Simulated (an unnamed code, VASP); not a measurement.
# Two plane-wave programs on CuF

```
Cu F
1.0
     2.78978    0.00000    0.00000
    -1.39489    2.41602    0.00000
     0.00000    0.00000    6.72112
Cu F
2 2
Direct
  0.33333 0.66667 0.04599
  0.66667 0.33333 0.54599
  0.33333 0.66667 0.32901
  0.66667 0.33333 0.82901
```

Alike in both runs: task single point; functional PBE; k mesh 12 × 12 × 4; occupations fermi-dirac, width 0.02 eV; no spin polarisation.

|  | VASP | unnamed code |
| --- | --- | --- |
| version | VASP 6.6.1 | unnamed code |
| potentials or method | VASP PAW PBE potentials, release 64 (Cu, F) | plane waves, PAW |
| plane-wave cutoff (eV) | 520 | 420 |
| valence electrons in the cell | 36 | 52 |

VASP gave:

| Quantity | Value |
| --- | --- |
| pressure (GPa) | 6.0 |
| traceless stress, the component that is largest in VASP (GPa) | 3.09 |
| rms of the force components (eV/Å) | 0.019 |

**Question.** Which values does the unnamed code return?

**Answer.** Pressure (GPa): 5.7; traceless stress, the component that is largest in VASP (GPa): 2.53; rms of the force components (eV/Å): 0.017.

Atom by atom the forces differ by 0.036 eV/Å (rms over components). VASP's potentials hold 36 valence electrons a cell and the unnamed code's 52, so a difference there can come from the potentials and not from the codes.

Cost of the runs:

- unnamed code: 8.2 s of wall time on 2 threads of an Arm Neoverse V1, started by `dft run input.yaml --threads 2 --pin off --max-ram 2211MiB --backend cpu --events-out ev --progress --plain --runs-dir out`.

Each time is that of a single run on a shared host, so it is rough. A time includes anything else that the run computed. The unnamed code was a development build.
